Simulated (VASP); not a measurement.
Here is a VASP 6.6.1 calculation.

File INCAR:

```
PREC = Accurate
ENCUT = 520
EDIFF = 1E-7
ISMEAR = -1
SIGMA = 0.05
LREAL = False
LASPH = True
NELM = 80
ALGO = Normal
ISIF = 2
LWAVE = False
LCHARG = False
LDIPOL = True
IDIPOL = 3
DIPOL = 0.5 0.5 0.500
GGA = PE
NBANDS = 13
```

KPOINTS

```
Automatic mesh
0
Gamma
  21 21 1
```

File POSCAR:

```
Be
1.0
    2.2613065234      0.0000000000      0.0000000000
   -1.1306532617      1.9583488950      0.0000000000
    0.0000000000      0.0000000000     23.1380000000
Be
5
Direct
    0.0000000000      0.0000000000      0.3420461775
    0.3333333333      0.6666666667      0.4218759128
    0.0000000000      0.0000000000      0.5000000565
    0.3333333333      0.6666666667      0.5781239784
    0.0000000000      0.0000000000      0.6579538746
```

Potentials or basis: VASP PAW PBE potentials, release 64 (Be).

The run is started by

```sh
$ cat potpaw_PBE.64/Be/POTCAR > POTCAR
$ mpirun -np 1 vasp_std > vasp.out
```

Task: What does it give for the band gap on the k mesh?

Result: Zero (bands 5 and 6 overlap by 3.13 eV).

Task: Estimate the largest force.

Result: 0.005 eV/Å.

Forces on the atoms (eV/Å):
```
Be   0.000  0.000 -0.003
Be   0.000  0.000 -0.005
Be   0.000  0.000  0.000
Be   0.000  0.000  0.005
Be   0.000  0.000  0.003
```

Timing: the PBE single point behind this (5 atoms in its input) needed 2.8 min of wall time on one MPI rank of Intel Xeon 8259CL. The host was shared with other jobs, which can slow a run.
